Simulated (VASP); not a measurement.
Set up this calculation in VASP 6.6.1, as the native input.

* Task: single point
* Functional: PBE
* Potentials or basis: VASP PAW PBE potentials, release 64 (Nb_sv)
* Cutoff: 520 eV
* k mesh: 15 × 15 × 15
* Occupations: fermi-dirac, width 0.1 eV
* Spin: no spin polarisation
* Dipole correction: no
* Further INCAR settings: ALGO = Normal; EDIFF = 1e-07; NBANDS = 20

The structure of Nb lies in POSCAR:

```
Nb
1.0
   -2.0582483198      2.0582483198      1.1324879805
    2.0582483198     -2.0582483198      1.1324879805
    2.0582483198      2.0582483198     -1.1324879805
Nb
2
Direct
   -0.3750000000     -0.1250000000     -0.2500000000
    0.3750000000      0.1250000000      0.2500000000
```

The input as run:

INCAR

```
SYSTEM = Nb
PREC = Accurate
ENCUT = 520
EDIFF = 1E-7
ISMEAR = -1
SIGMA = 0.1
LREAL = .FALSE.
LASPH = .TRUE.
NELM = 100
ALGO = Normal
ISIF = 2
LWAVE = .FALSE.
LCHARG = .TRUE.
GGA = PE
LELF = .TRUE.
LVHAR = .TRUE.
NBANDS = 20
```

KPOINTS

```
Automatic mesh
0
G
  15 15 15
  0 0 0
```

Potentials or basis: VASP PAW PBE potentials, release 64 (Nb_sv).

The run is started by

```sh
$ cat potpaw_PBE.64/Nb_sv/POTCAR > POTCAR
$ mpirun -np 1 vasp_std > vasp.out
```

Results of the run:

The pressure is 389.9 GPa. The band gap on the k mesh is zero (bands 13 and 14 overlap by 3.63 eV).

Caveat: the cell stands under pressure.

Run time: 58 s on 1 thread of Intel(R) Xeon(R) Platinum 8488C (Sapphire Rapids), with other jobs on the host, peak memory 0.21 GiB.
